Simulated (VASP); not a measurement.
# V2O3 (R-3c) in VASP: single point with PBE

Aim: the single point of V2O3 with PBE.

Everything below comes from runs of VASP 6.6.1. Logs are shortened: lines on timing, memory, paths and dates and some standing lists are left out, and cuts for length are marked.

## (1) The cell of the first run

It takes space group R-3c (No. 167, trigonal). Conventional cell: a = 4.852 Å, b = 4.852 Å, c = 14.312 Å, α = 90.00°, β = 90.00°, γ = 120.00°. Within 2.6 Å of V (site symmetry 3) lie 6 O at 1.97 to 2.04 Å and 1 V at 2.58 Å. Within 2.6 Å of O (site symmetry 2) lie 4 V at 1.97 to 2.04 Å.

## (2) Single point, PBE

INCAR

```
PREC     = Accurate       # precision mode
ENCUT    = 600            # plane-wave cutoff, eV
EDIFF    = 1E-6           # SCF threshold, eV
ISMEAR   = 0              # smearing method
SIGMA    = 0.05           # smearing width, eV
LREAL    = False          # projectors in reciprocal space
LASPH    = True           # aspherical terms in the spheres
NELM     = 120            # most SCF steps
ALGO     = Normal         # electronic algorithm
ISIF     = 2              # what is computed and relaxed
LWAVE    = False          # write WAVECAR
LCHARG   = False          # write CHGCAR
GGA      = PE             # functional
NBANDS   = 55             # bands
GGA_COMPAT= False
```

KPOINTS

```
regular mesh
0
Gamma
  6 6 6
```

POSCAR

```
V2O3
1.0
    2.4259268849      1.4006095401      4.7705933068
   -2.4259268849      1.4006095401      4.7705933068
    0.0000000000     -2.8012190801      4.7705933068
V O
4 6
Direct
    0.3402853339      0.3402853339      0.3402853339
    0.1597146661      0.1597146661      0.1597146661
    0.6597146661      0.6597146661      0.6597146661
    0.8402853339      0.8402853339      0.8402853339
    0.5744492821      0.9255507179      0.2500000000
    0.2500000000      0.5744492821      0.9255507179
    0.9255507179      0.2500000000      0.5744492821
    0.4255507179      0.0744492821      0.7500000000
    0.7500000000      0.4255507179      0.0744492821
    0.0744492821      0.7500000000      0.4255507179
```

Potentials or basis: VASP PAW PBE potentials, release 64 (V_sv, O).

Launch:

```bash
> cat potpaw_PBE.64/V_sv/POTCAR potpaw_PBE.64/O/POTCAR > POTCAR
> mpirun -np 1 vasp_std > vasp.out
```

OUTCAR:

```text
PREC = Accurate
   ENCUT = 600
   EDIFF = 1E-6
   ISMEAR = 0
   LREAL = False
   LASPH = True
   NELM = 120
   ISIF = 2
   GGA = PE

 ion  position               nearest neighbor table
   1  0.340  0.340  0.340-  10 1.97   8 1.97   9 1.97   5 2.04   6 2.04   7 2.04   2 2.58   3 2.81
                             3 2.81   3 2.81
   2  0.160  0.160  0.160-   9 1.97   8 1.97  10 1.97   5 2.04   7 2.04   6 2.04   1 2.58   4 2.81
                             4 2.81   4 2.81
   3  0.660  0.660  0.660-   7 1.97   5 1.97   6 1.97   8 2.04   9 2.04  10 2.04   4 2.58   1 2.81
                             1 2.81   1 2.81
   4  0.840  0.840  0.840-   6 1.97   5 1.97   7 1.97   8 2.04  10 2.04   9 2.04   3 2.58   2 2.81
                             2 2.81   2 2.81
   5  0.574  0.926  0.250-   3 1.97   4 1.97   1 2.04   2 2.04
   6  0.250  0.574  0.926-   4 1.97   3 1.97   1 2.04   2 2.04
   7  0.926  0.250  0.574-   3 1.97   4 1.97   2 2.04   1 2.04
   8  0.426  0.074  0.750-   1 1.97   2 1.97   3 2.04   4 2.04
   9  0.750  0.426  0.074-   2 1.97   1 1.97   3 2.04   4 2.04
  10  0.074  0.750  0.426-   1 1.97   2 1.97   4 2.04   3 2.04

  LATTYP: Found a trigonal (rhomboedric) cell.
 ALAT       =     5.5322137372
 COS(alpha) =     0.6154192791

  Lattice vectors:

 A1 = (   2.4259268849,   1.4006095401,   4.7705933068)
 A2 = (  -2.4259268849,   1.4006095401,   4.7705933068)
 A3 = (   0.0000000000,  -2.8012190801,   4.7705933068)

Analysis of symmetry for initial positions (statically):
=====================================================================
 Subroutine PRICEL returns:
 Original cell was already a primitive cell.

 Routine SETGRP: Setting up the symmetry group for a
 trigonal (rhombohedral) supercell.

 Subroutine GETGRP returns: Found 12 space group operations
 (whereof  6 operations were pure point group operations)
 out of a pool of 12 trial point group operations.

The static configuration has the point symmetry S_6 .
 The point group associated with its full space group is D_3d.

Analysis of symmetry for dynamics (positions and initial velocities):
=====================================================================
 Subroutine PRICEL returns:
 Original cell was already a primitive cell.

 Routine SETGRP: Setting up the symmetry group for a
 trigonal (rhombohedral) supercell.

 Subroutine GETGRP returns: Found 12 space group operations
 (whereof  6 operations were pure point group operations)
 out of a pool of 12 trial point group operations.

The dynamic configuration has the point symmetry S_6 .
 The point group associated with its full space group is D_3d.

 Subroutine INISYM returns: Found 12 space group operations
 (whereof  6 operations are pure point group operations),
 and found     1 'primitive' translations

----------------------------------------------------------------------------------------

                                     Primitive cell

  volume of cell :      97.2565

  direct lattice vectors                    reciprocal lattice vectors
     2.425926885  1.400609540  4.770593307     0.206106789  0.118995810  0.069872511
    -2.425926885  1.400609540  4.770593307    -0.206106789  0.118995810  0.069872511
     0.000000000 -2.801219080  4.770593307     0.000000000 -0.237991620  0.069872511

  length of vectors
     5.532213737  5.532213737  5.532213737     0.248036648  0.248036648  0.248036648

  position of ions in fractional coordinates (direct lattice)
     0.340285334  0.340285334  0.340285334
     0.159714666  0.159714666  0.159714666
     0.659714666  0.659714666  0.659714666
     0.840285334  0.840285334  0.840285334
     0.574449282  0.925550718  0.250000000
     0.250000000  0.574449282  0.925550718
     0.925550718  0.250000000  0.574449282
     0.425550718  0.074449282  0.750000000
     0.750000000  0.425550718  0.074449282
     0.074449282  0.750000000  0.425550718

  ion indices of the primitive-cell ions
   primitive index   ion index
                 1           1
                 2           2
                 3           3
                 4           4
                 5           5
                 6           6
                 7           7
                 8           8
                 9           9
                10          10

----------------------------------------------------------------------------------------

 KPOINTS: regular mesh

Automatic generation of k-mesh.
 Grid dimensions read from file:
 generate k-points for:    6    6    6

 Generating k-lattice:

  Cartesian coordinates                     Fractional coordinates (reciprocal lattice)
     0.034351131  0.019832635  0.011645419     0.166666667 -0.000000000 -0.000000000
    -0.034351131  0.019832635  0.011645419    -0.000000000  0.166666667 -0.000000000
     0.000000000 -0.039665270  0.011645419     0.000000000  0.000000000  0.166666667

  Length of vectors
     0.041339441  0.041339441  0.041339441

  Shift w.r.t. Gamma in fractional coordinates (k-lattice)
     0.000000000  0.000000000  0.000000000

 Subroutine IBZKPT returns following result:
 ===========================================

 Found     32 irreducible k-points:

 Following reciprocal coordinates:
            Coordinates               Weight
  0.000000  0.000000  0.000000      1.000000
  0.166667 -0.000000 -0.000000      6.000000
  0.333333  0.000000 -0.000000      6.000000
  0.500000 -0.000000  0.000000      3.000000
  0.166667  0.166667 -0.000000      6.000000
  0.333333  0.166667  0.000000     12.000000
[... 16 lines left out ...]
  0.500000  0.500000  0.166667      6.000000
 -0.333333  0.500000  0.166667     12.000000
 [... further k-points ...]
   k-points           NKPTS =     32   k-points in BZ     NKDIM =     32   number of bands    NBANDS=     55
   number of dos      NEDOS =    301   number of ions     NIONS =     10
   total plane-waves  NPLWV = 110592
   dimension x,y,z NGX =    48 NGY =   48 NGZ =   48
   dimension x,y,z NGXF=    96 NGYF=   96 NGZF=   96
   ions per type =               4   6
   NGX,Y,Z   is equivalent  to a cutoff of  14.42, 14.42, 14.42 a.u.
   NGXF,Y,Z  is equivalent  to a cutoff of  28.85, 28.85, 28.85 a.u.
 SYSTEM =  unknown system
   PREC   = accura    normal or accurate (medium, high low for compatibility)
   ISTART =      0    job   : 0-new  1-cont  2-samecut
   ICHARG =      2    charge: 1-file 2-atom 10-const
   ISPIN  =      1    spin polarized calculation?
   LNONCOLLINEAR =      F non collinear calculations
   LSORBIT =      F    spin-orbit coupling
   LASPH  =      T    aspherical Exc in radial PAW
   ENCUT  =  600.0 eV  44.10 Ry    6.64 a.u.  11.05 11.05 11.05*2*pi/ulx,y,z
   NELM   =    120;   NELMIN=  2; NELMDL= -5     # of ELM steps
   EDIFF  = 0.1E-05   stopping-criterion for ELM
   LREAL  =      F    real-space projection
   EDIFFG = 0.1E-04   stopping-criterion for IOM
   NSW    =      0    number of steps for IOM
   IBRION =     -1    ionic relax: 0-MD 1-quasi-New 2-CG
   NFREE  =      0    steps in history (QN), initial steepest desc. (CG)
   ISIF   =      2    stress and relaxation
   ISYM   =      2    0-nonsym 1-usesym 2-fastsym
   POTIM  = 0.5000    time-step for ionic-motion
   TEBEG  =    0.0;   TEEND  =   0.0 temperature during run
   PSTRESS=    0.0 pullay stress
   NELECT =      88.0000    total number of electrons
   NUPDOWN=      -1.0000    fix difference up-down
   EMIN   =  10.00;   EMAX   =-10.00  energy-range for DOS
   EFERMI =   0.00;   METHOD = LEGACY
   ISMEAR =     0;   SIGMA  =   0.05  broadening in eV -4-tet -1-fermi 0-gaus
   EFERMI_NEDOS =   21; number of points for ismear=-14 and -15
   IALGO  =     38    algorithm
   IMIX   =      4    mixing-type and parameters
     AMIX     =   0.40;   BMIX     =  1.00
     AMIX_MAG =   1.60;   BMIX_MAG =  1.00
  volume/ion in A,a.u.               =       9.73        65.63
  Fermi-wavevector in a.u.,A,eV,Ry     =   1.583420  2.992231 34.112803  2.507220
  Thomas-Fermi vector in A             =   2.683194
   LORBIT       =      0    0 simple, 1 ext, 2 COOP (PROOUT), +10 PAW based schemes
   GGA     = PE    functional components
   LHFCALC =     F    Hartree Fock is set to
   AEXX    =    0.0000 exact exchange contribution
   IVDW    =     0    specifies the selected vdW correction
   LEPSILON=     F    determine dielectric tensor
   LRPA    =     F    only Hartree local field effects (RPA)
 non-spin polarized calculation
 Gauss-broadening in eV      SIGMA  =   0.05
  energy-cutoff  :      600.00
  volume of cell :       97.26
 maximum number of plane-waves:      3262
 NGX is ok and might be reduce to    48
   NGX = 23   NGY = 23   NGZ = 23

 number of electron      88.0000011 magnetization

 Free energy of the ion-electron system (eV)
  ---------------------------------------------------
  ext. energy  EPLUGINS =         0.00000000
  ---------------------------------------------------
  free energy    TOTEN  =       -88.01950658 eV

  energy without entropy =      -88.00574454  energy(sigma->0) =      -88.01262556

 E-fermi :   8.2669     XC(G=0): -12.2009

 val. band max:        8.2648594362   @ k =   0.3333   0.1667   0.1667
 cond. band min:       8.2709501669   @ k =   0.3333   0.3333  -0.0000
 fundamental gap:      0.0060907307
 Fermi energy:         8.2669092810

 k-point     1 :       0.0000    0.0000    0.0000
  band No.  band energies     occupation
      1     -57.0368      2.00000
      2     -56.9823      2.00000
      3     -56.9769      2.00000
      4     -56.9306      2.00000
      5     -31.0989      2.00000
      6     -31.0345      2.00000
[... 47 lines left out ...]
     54      10.5007      0.00000
     55      10.5125      0.00000

 k-point     2 :       0.1667   -0.0000   -0.0000
  band No.  band energies     occupation
      1     -57.0328      2.00000
      2     -56.9841      2.00000
      3     -56.9756      2.00000
      4     -56.9341      2.00000
      5     -31.0906      2.00000
      6     -31.0346      2.00000
[... 1268 lines left out ...]
 k-point    24 :      -0.3333    0.5000    0.1667
  band No.  band energies     occupation
      1     -57.0109      2.00000
      2     -57.0015      2.00000
      3     -56.9613      2.00000
      4     -56.9532      2.00000
      5     -31.0683      2.00000
      6     -31.0378      2.00000
[... 47 lines left out ...]
     54      10.4594      0.00000
     55      10.7734      0.00000

 [... further k-points ...]

------------------------ aborting loop because EDIFF is reached ----------------------------------------

  FORCE on cell =-STRESS in cart. coord.  units (eV):
  Direction    XX          YY          ZZ          XY          YZ          ZX
  --------------------------------------------------------------------------------------
  -------------------------------------------------------------------------------------
  Total       -1.8281348     -1.8281348     -0.5994674     -0.0000000     -0.0000000      0.0000000
  in kB      -30.1162136    -30.1162136     -9.8754693     -0.0000000     -0.0000000      0.0000000
  external PRESSURE =     -23.3692988 kB  Pullay stress =       0.0000000 kB

 VOLUME and BASIS-vectors are now :
 -----------------------------------------------------------------------------
  energy-cutoff  :      600.00
  volume of cell :       97.26
      direct lattice vectors                 reciprocal lattice vectors
     2.425926885  1.400609540  4.770593307     0.206106789  0.118995810  0.069872511
    -2.425926885  1.400609540  4.770593307    -0.206106789  0.118995810  0.069872511
     0.000000000 -2.801219080  4.770593307     0.000000000 -0.237991620  0.069872511

 POSITION                                       TOTAL-FORCE (eV/Angst)
 -----------------------------------------------------------------------------------
      0.00000      0.00000      4.87009         0.000000      0.000000      0.055632
      0.00000      0.00000      2.28580         0.000000     -0.000000     -0.055632
      0.00000      0.00000      9.44169         0.000000     -0.000000     -0.055632
      0.00000      0.00000     12.02598         0.000000      0.000000      0.055632
     -0.85175      1.40061      8.34854         0.185566     -0.000000     -0.000000
     -0.78709     -1.43794      8.34854        -0.092783      0.160705     -0.000000
      1.63884      0.03733      8.34854        -0.092783     -0.160705     -0.000000
      0.85175     -1.40061      5.96324        -0.185566     -0.000000     -0.000000
      0.78709      1.43794      5.96324         0.092783     -0.160705     -0.000000
     -1.63884     -0.03733      5.96324         0.092783      0.160705     -0.000000
 -----------------------------------------------------------------------------------
    total drift:                                0.000000      0.000000      0.000000

  FREE ENERGIE OF THE ION-ELECTRON SYSTEM (eV)
  ---------------------------------------------------
  free  energy   TOTEN  =       -88.0195065766 eV

  energy  without entropy=      -88.0057445383  energy(sigma->0) =      -88.01262556
```

Wall time 4.4 min (1 thread of Intel Xeon Platinum 8259CL at 2.50GHz (Skylake/Cascade Lake), shared host); peak memory 0.4 GiB.

Results:

| Quantity | Value |
| --- | --- |
| Free energy | -88.0195 eV |
| Pressure | -2.3 GPa |
| Largest force | 0.186 eV/Å |
| Band gap on the k mesh | zero (bands 44 and 45 overlap by 0.16 eV) |

Forces in eV/Å, atoms in the order of the input:
```
V    0.000  0.000  0.056
V    0.000  0.000 -0.056
V    0.000  0.000 -0.056
V    0.000  0.000  0.056
O    0.186  0.000  0.000
O   -0.093  0.161  0.000
O   -0.093 -0.161  0.000
O   -0.186  0.000  0.000
O    0.093 -0.161  0.000
O    0.093  0.161  0.000
```

Caveat: the run has no spin polarisation; semilocal functionals often make such compounds metallic where correlation or magnetic order opens a gap, which also shifts bond lengths.
